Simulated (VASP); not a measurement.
Here is a VASP 6.6.1 calculation.

INCAR

```
SYSTEM = Ti2SnTe2
ALGO = Normal
EDIFF = 1E-7
EDIFFG = -0.01
ENCUT = 500
GGA = PE
GGA_COMPAT = .False.
IBRION = 2
ISIF = 4
ISMEAR = 0
LASPH = .True.
LCHARG = .False.
LREAL = .False.
LWAVE = .False.
NELM = 120
NELMIN = 4
NSW = 50
PREC = Accurate
SIGMA = 0.1
```

Contents of KPOINTS:

```
k-points
0
Gamma
  12 12 4
  0 0 0
```

The input POSCAR:

```
Ti2SnTe2
1.0
    3.8137379631      0.0000000000      0.0000000000
   -1.9068689816      3.3027939594      0.0000000000
    0.0000000000      0.0000000000     10.3028313624
Ti Sn Te
2 1 2
Direct
    0.0000000000      0.0000000000      0.1679059847
    0.0000000000      0.0000000000      0.8320940153
    0.6666666667      0.3333333333      0.0000000000
    0.3333333333      0.6666666667      0.3219949320
    0.3333333333      0.6666666667      0.6780050680
```

Potentials or basis: VASP PAW PBE potentials, release 64 (Ti_sv, Sn_d, Te).

Launch:

```console
$ cat potpaw_PBE.64/Ti_sv/POTCAR potpaw_PBE.64/Sn_d/POTCAR potpaw_PBE.64/Te/POTCAR > POTCAR
$ mpirun -np 1 vasp_std > vasp.out
```

Problem. Estimate the band gap on the k mesh.

Solution. Zero (bands 25 and 26 overlap by 0.56 eV).

The path:
| step | energy change (eV) | largest force (eV/Å) | pressure (GPa) | volume (Å³) |
| --- | --- | --- | --- | --- |
| 1 | 0.0000 | 0.2875 | 2.95 | 129.77 |
| 2 | -0.0062 | 0.1592 | 2.63 | 129.77 |
| 3 | -0.0083 | 0.1893 | 2.31 | 129.77 |
| 4 | -0.0119 | 0.1335 | 2.14 | 129.77 |
| 5 | -0.0155 | 0.0101 | 1.67 | 129.77 |
| 6 | -0.0155 | 0.0073 | 1.72 | 129.77 |

Caveat: spin-orbit coupling is left out, which moves the levels of the heavy elements; this functional lacks dispersion, which binds layers or chains, so the pressure and a relaxed spacing across them are unreliable.

Timing: the PBE cell relaxation behind this (5 atoms in its input) took 28 min of wall time on one MPI rank of virtual AMD Turin. The host was shared with other jobs, which can slow a run.
